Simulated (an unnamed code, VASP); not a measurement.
**Be: VASP beside the unnamed code**

Contents of INCAR:

```
ALGO = Normal ; EDIFF = 1E-8
ENCUT = 520 ; GGA = PS
ISIF = 2 ; ISMEAR = -1
LASPH = T ; LCHARG = F
LEFG = T ; LREAL = F
LWAVE = F ; NBANDS = 9
NELM = 60 ; PREC = Accurate
SIGMA = 0.05
```

The input KPOINTS:

```
k-points
0
Gamma
  21 21 11
```

Contents of POSCAR:

```
Be
1.0
    2.2647826536      0.0113239133      0.0113239133
   -1.1225845302      1.9556973554      0.0041448399
    0.0178705123      0.0178705123      3.5741024600
Be
2
Direct
    0.3333333333      0.6666666667      0.7500000000
    0.6666666667      0.3333333333      0.2500000000
```

Input for the unnamed code:

```yaml
crystal:
  lattice:
    - [2.2647826536, 0.0113239133, 0.0113239133]
    - [-1.1225845302, 1.9556973554, 0.0041448399]
    - [0.0178705123, 0.0178705123, 3.57410246]
  atoms:
    - { symbol: Be, position: [0.3333333333, 0.6666666667, 0.75] }
    - { symbol: Be, position: [0.6666666667, 0.3333333333, 0.25] }
kpoints:
  mp_grid: { grid: [21, 21, 11] }
scf:
  occupations: { method: fermi_dirac, width: 0.05 }
hamiltonian:
  xc: pbesol
  pseudopotentials: { kind: paw }
output:
  forces: true
  stress: true
  eigenvalues: true
  efg: { contact_densities: true }
```

Change from the starting cell: equal xy, yz and zx shear strains of +1 %, PAW files.

Alike in both runs: task electric field gradients; functional PBEsol; k mesh 21 × 21 × 11; occupations fermi-dirac, width 0.05 eV; no spin polarisation.

|  | VASP | unnamed code |
| --- | --- | --- |
| version | VASP 6.6.1 | unnamed code |
| potentials or method | VASP PAW PBE potentials, release 64 (Be) | PAW with the unnamed code's default frozen-core files, scalar-relativistic |
| plane-wave cutoff (eV) | 520 | 420 |
| valence electrons in the cell | 4 | 4 |

|  | VASP | unnamed code | unnamed code less VASP |
| --- | --- | --- | --- |
| pressure (GPa) | -1.2 | -1.6 | -0.36 |
| traceless stress, the component that is largest in VASP (GPa) | -1.58 | -1.58 | +0.001 |
| rms of the force components (eV/Å) | 0.016 | 0.016 | -0.0001 |
| size of Vzz on the site where it differs most (V/Å²) | 0.6 | 0.4 | -0.22 |

VASP's potentials were made for PBE, not for PBEsol. Atom by atom the forces differ by 0.000 eV/Å (rms over components). With one functional, cell and mesh, what is left measures potentials, basis and numerics.
